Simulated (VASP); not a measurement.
# Ni (Fm-3m) in VASP: single point with PBE

Aim: the single point of Ni with PBE.

Program: VASP 6.6.1. These are calculated values, not measurements. Logs are shortened: lines on timing, memory, paths and dates and some standing lists are left out, and cuts for length are marked.

### Step 1. The cell of the first run

Symmetry: Fm-3m, No. 225, cubic system. Conventional cell: a = 3.563 Å, b = 3.563 Å, c = 3.563 Å, α = 90.00°, β = 90.00°, γ = 90.00°. Ni (site symmetry m-3m) has 12 Ni at 2.52 Å within 3.3 Å.

### Step 2. Single point, PBE, collinear spin, ferromagnetic start

The input, INCAR:

```
SYSTEM = Ni
  ALGO = Normal
  EDIFF = 1E-6
  ENCUT = 600
  GGA = PE
  GGA_COMPAT = .FALSE.
  ISIF = 2
  ISMEAR = -1
  ISPIN = 2
  LASPH = .TRUE.
  LCHARG = .TRUE.
  LELF = .TRUE.
  LMAXMIX = 4
  LORBIT = 11
  LREAL = .FALSE.
  LVHAR = .TRUE.
  LWAVE = .FALSE.
  MAGMOM = 2
  NBANDS = 15
  NELM = 200
  PREC = Accurate
  SIGMA = 5E-4
```

The input, KPOINTS:

```
k-points
0
G
  12 12 12
  0 0 0
```

The input, POSCAR:

```
Ni
1.0
    0.0000000000      1.7815000000      1.7815000000
    1.7815000000      0.0000000000      1.7815000000
    1.7815000000      1.7815000000      0.0000000000
Ni
1
Direct
    0.0000000000      0.0000000000      0.0000000000
```

Potentials or basis: VASP PAW PBE potentials, release 64 (Ni).

Run with:

```
> cat potpaw_PBE.64/Ni/POTCAR > POTCAR
> mpirun -np 1 vasp_std > vasp.out
```

OUTCAR:

```text
SYSTEM = Ni
   EDIFF = 1E-6
   ENCUT = 600
   GGA = PE
   ISIF = 2
   ISMEAR = -1
   ISPIN = 2
   LASPH = .TRUE.
   LORBIT = 11
   LREAL = .FALSE.
   NELM = 200
   PREC = Accurate

 ion  position               nearest neighbor table
   1  0.000  0.000  0.000-

  LATTYP: Found a face centered cubic cell.
 ALAT       =     3.5630000000

  Lattice vectors:

 A1 = (   0.0000000000,   1.7815000000,   1.7815000000)
 A2 = (   1.7815000000,   0.0000000000,   1.7815000000)
 A3 = (   1.7815000000,   1.7815000000,   0.0000000000)

Analysis of symmetry for initial positions (statically):
=====================================================================
 Subroutine PRICEL returns:
 Original cell was already a primitive cell.

 Routine SETGRP: Setting up the symmetry group for a
 face centered cubic supercell.

 Subroutine GETGRP returns: Found 48 space group operations
 (whereof 48 operations were pure point group operations)
 out of a pool of 48 trial point group operations.

The static configuration has the point symmetry O_h .

Analysis of symmetry for dynamics (positions and initial velocities):
=====================================================================
 Subroutine PRICEL returns:
 Original cell was already a primitive cell.

 Routine SETGRP: Setting up the symmetry group for a
 face centered cubic supercell.

 Subroutine GETGRP returns: Found 48 space group operations
 (whereof 48 operations were pure point group operations)
 out of a pool of 48 trial point group operations.

The dynamic configuration has the point symmetry O_h .

Analysis of structural, dynamic, and magnetic symmetry:
=====================================================================
 Subroutine PRICEL returns:
 Original cell was already a primitive cell.

 Routine SETGRP: Setting up the symmetry group for a
 face centered cubic supercell.

 Subroutine GETGRP returns: Found 48 space group operations
 (whereof 48 operations were pure point group operations)
 out of a pool of 48 trial point group operations.

The overall configuration has the point symmetry O_h .

 Subroutine INISYM returns: Found 48 space group operations
 (whereof 48 operations are pure point group operations),
 and found     1 'primitive' translations

----------------------------------------------------------------------------------------

                                     Primitive cell

  volume of cell :      11.3080

[... 122 lines left out ...]

 number of electron      10.0000003 magnetization       0.6910591

 Free energy of the ion-electron system (eV)
  ---------------------------------------------------
  ext. energy  EPLUGINS =         0.00000000
  ---------------------------------------------------
  free energy    TOTEN  =        -5.46128453 eV

  energy without entropy =       -5.46128333  energy(sigma->0) =       -5.46128393

 E-fermi :   8.8572     XC(G=0): -13.0308

 val. band max:        8.8325791275   @ k =  -0.1667   0.1667   0.0000
 cond. band min:       8.8571623510   @ k =   0.4167   0.4167   0.0000
 fundamental gap:      0.0245832235
 Fermi energy:         8.8571623509

 spin component 1

 k-point     1 :       0.0000    0.0000    0.0000
  band No.  band energies     occupation
      1       0.0974      1.00000
      2       6.4438      1.00000
      3       6.4438      1.00000
      4       6.4438      1.00000
      5       7.5808      1.00000
      6       7.5808      1.00000
      7      32.2425      0.00000
      8      35.7967      0.00000
      9      35.7967      0.00000
     10      35.7967      0.00000
     11      38.6075      0.00000
     12      38.6075      0.00000
     13      38.6075      0.00000
     14      41.6726      0.00000
[... 403 lines left out ...]
      4       6.8360      1.00000
      5       8.0467      1.00000
      6      10.9400      0.00000
      7      14.7123      0.00000
      8      25.1600      0.00000
      9      29.7863      0.00000
     10      31.0710      0.00000
     11      39.9916      0.00000
     12      40.5307      0.00000
     13      47.1992      0.00000
     14      49.8852      0.00000
     15      51.0431      0.00000

 [... further k-points ...]

 spin component 2

 k-point     1 :       0.0000    0.0000    0.0000
  band No.  band energies     occupation
      1       0.0578      1.00000
      2       7.2842      1.00000
      3       7.2842      1.00000
      4       7.2842      1.00000
      5       8.2120      1.00000
      6       8.2120      1.00000
      7      32.0576      0.00000
      8      35.7798      0.00000
      9      35.7798      0.00000
     10      35.7798      0.00000
     11      38.7160      0.00000
     12      38.7160      0.00000
     13      38.7160      0.00000
     14      41.5446      0.00000
[... 403 lines left out ...]
      4       7.5094      1.00000
      5       8.8921      0.00000
      6      11.2746      0.00000
      7      15.0969      0.00000
      8      25.2359      0.00000
      9      29.8640      0.00000
     10      31.0687      0.00000
     11      40.0322      0.00000
     12      40.4978      0.00000
     13      47.2898      0.00000
     14      49.9985      0.00000
     15      51.1244      0.00000

 [... further k-points ...]

------------------------ aborting loop because EDIFF is reached ----------------------------------------

  FORCE on cell =-STRESS in cart. coord.  units (eV):
  Direction    XX          YY          ZZ          XY          YZ          ZX
  --------------------------------------------------------------------------------------
  -------------------------------------------------------------------------------------
  Total       -0.4618050     -0.4618050     -0.4618050      0.0000000      0.0000000      0.0000000
  in kB      -65.4307240    -65.4307240    -65.4307240      0.0000000      0.0000000      0.0000000
  external PRESSURE =     -65.4307240 kB  Pullay stress =       0.0000000 kB

 VOLUME and BASIS-vectors are now :
 -----------------------------------------------------------------------------
  energy-cutoff  :      600.00
  volume of cell :       11.31
      direct lattice vectors                 reciprocal lattice vectors
     0.000000000  1.781500000  1.781500000    -0.280662363  0.280662363  0.280662363
     1.781500000  0.000000000  1.781500000     0.280662363 -0.280662363  0.280662363
     1.781500000  1.781500000  0.000000000     0.280662363  0.280662363 -0.280662363

 POSITION                                       TOTAL-FORCE (eV/Angst)
 -----------------------------------------------------------------------------------
      0.00000      0.00000      0.00000         0.000000      0.000000     -0.000000
 -----------------------------------------------------------------------------------
    total drift:                                0.000000      0.000000      0.000000

  FREE ENERGIE OF THE ION-ELECTRON SYSTEM (eV)
  ---------------------------------------------------
  free  energy   TOTEN  =        -5.4612845315 eV

  energy  without entropy=       -5.4612833281  energy(sigma->0) =       -5.46128393

 total charge

# of ion       s       p       d       tot
------------------------------------------
    1        0.484   0.466   8.293   9.243

 magnetization (x)

# of ion       s       p       d       tot
------------------------------------------
    1       -0.006  -0.026   0.740   0.707
```

stdout:

```text
POSCAR found type information on POSCAR Ni
 POSCAR found :  1 types and       1 ions
 scaLAPACK will be used
 LDA part: xc-table for (Slater+PW92), standard interpolation
 POSCAR, INCAR and KPOINTS ok, starting setup
 FFT: planning ... GRIDC
 FFT: planning ... GRID_SOFT
 FFT: planning ... GRID
 WAVECAR not read
 entering main loop
```

Wall time 28 s (1 thread of Intel Xeon 8481C, shared host); peak memory 0.14 GiB.

Results:

- Free energy: -5.4613 eV
- Pressure: -6.5 GPa
- Net moment: 0.69 μB per cell
- Site moments: Ni +0.71 μB
- Valence electrons inside the program's atomic spheres: Ni 9.24

Levels at points of the mesh, in eV from the Fermi level:
Spin up:
```
           k point  band 2  band 3  band 4  band 5  band 6  band 7  band 8  band 9
(0.00, 0.00, 0.00)   -2.41   -2.41   -2.41   -1.28   -1.28   23.39   26.94   26.94
(0.50, 0.00, 0.00)   -2.38   -2.38   -0.68   -0.68   -0.23    5.35   21.90   23.98
(0.50, 0.50, 0.00)   -4.06   -0.61   -0.58   -0.58    2.41    8.85   14.45   14.45
```
Spin down:
| k point | band 1 | band 2 | band 3 | band 4 | band 5 | band 6 | band 7 | band 8 | band 9 |
| --- | --- | --- | --- | --- | --- | --- | --- | --- | --- |
| (0.00, 0.00, 0.00) | -8.80 | -1.57 | -1.57 | -1.57 | -0.65 | -0.65 | 23.20 | 26.92 | 26.92 |
| (0.50, 0.00, 0.00) | -4.20 | -1.70 | -1.70 | -0.30 | 0.15 | 0.15 | 5.81 | 21.74 | 24.08 |
| (0.50, 0.50, 0.00) | -4.08 | -3.37 | 0.05 | 0.38 | 0.38 | 2.36 | 9.11 | 14.46 | 14.46 |

Caveat: the cell stands under tension.
